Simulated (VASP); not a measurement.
The system is AgAs2.

```
Ag As
1.0
     4.70195    0.00000    0.00000
    -2.35097    4.07201    0.00000
     0.00000    0.00000    3.07164
Ag As
1 2
Direct
  0.00000 0.00000 0.00000
  0.33333 0.66667 0.50000
  0.66667 0.33333 0.50000
```

```yaml
Program: VASP 6.6.1
Task: relaxation of cell and atoms
Functional: PBE
Potentials_or_basis: VASP PAW PBE potentials, release 64 (Ag, As)
Cutoff: 500 eV
k_mesh: 6 × 6 × 6
Occupations: gaussian, width 0.1 eV
Spin: no spin polarisation
```

At the start: pressure 0.5 GPa; volume 19.60 Å³/atom.

Task: Where does the relaxation end?

Result: Over 16 steps the energy falls by 98.2 meV/atom; space group P6/mmm (No. 191, to 0.1 Å) before and after.

The path:
```tsv
step	energy change (eV)	largest force (eV/Å)	pressure (GPa)	volume (Å³)
1	0.0000	0.0000	0.52	58.81
2	-0.0140	0.0000	-0.45	59.35
3	-0.0808	0.0000	-2.56	60.89
4	-0.2074	0.0000	-5.24	63.68
5	-0.1959	0.0000	-4.66	62.85
6	-0.2081	0.0000	-5.04	63.31
7	-0.2107	0.0000	-5.05	63.34
8	-0.2154	0.0000	-5.03	63.41
9	-0.2116	0.0000	-4.84	63.54
10	-0.2161	0.0000	-5.00	63.45
11	-0.2206	0.0000	-4.88	63.30
12	-0.2333	0.0000	-4.50	62.86
13	-0.2554	0.0000	-3.69	62.00
14	-0.2853	0.0000	-1.89	60.30
15	-0.2809	0.0000	2.56	56.99
16	-0.2946	0.0000	-0.07	58.83
```

Final structure:
```cif
data_structure
_symmetry_space_group_name_H-M 'P 1'
_symmetry_Int_Tables_number 1
_cell_length_a 5.0018
_cell_length_b 5.0018
_cell_length_c 2.7151
_cell_angle_alpha 90.000
_cell_angle_beta 90.000
_cell_angle_gamma 120.000
_cell_volume 58.83
loop_
_atom_site_label
_atom_site_type_symbol
_atom_site_fract_x
_atom_site_fract_y
_atom_site_fract_z
_atom_site_occupancy
Ag1 Ag 0.00000 0.00000 0.00000 1
As1 As 0.33333 0.66667 0.50000 1
As2 As 0.66667 0.33333 0.50000 1
```

Caveat: an odd number of electrons without spin polarisation forces a metal; a magnetic or distorted state may lie lower.

Time and hardware: the PBE cell relaxation behind this (3 atoms in its input) needed 3.4 min (wall time) on one MPI rank of Intel Xeon 8481C. Command: `mpirun -np 1 vasp_std > vasp.out`. The host was shared, so the time is rough.
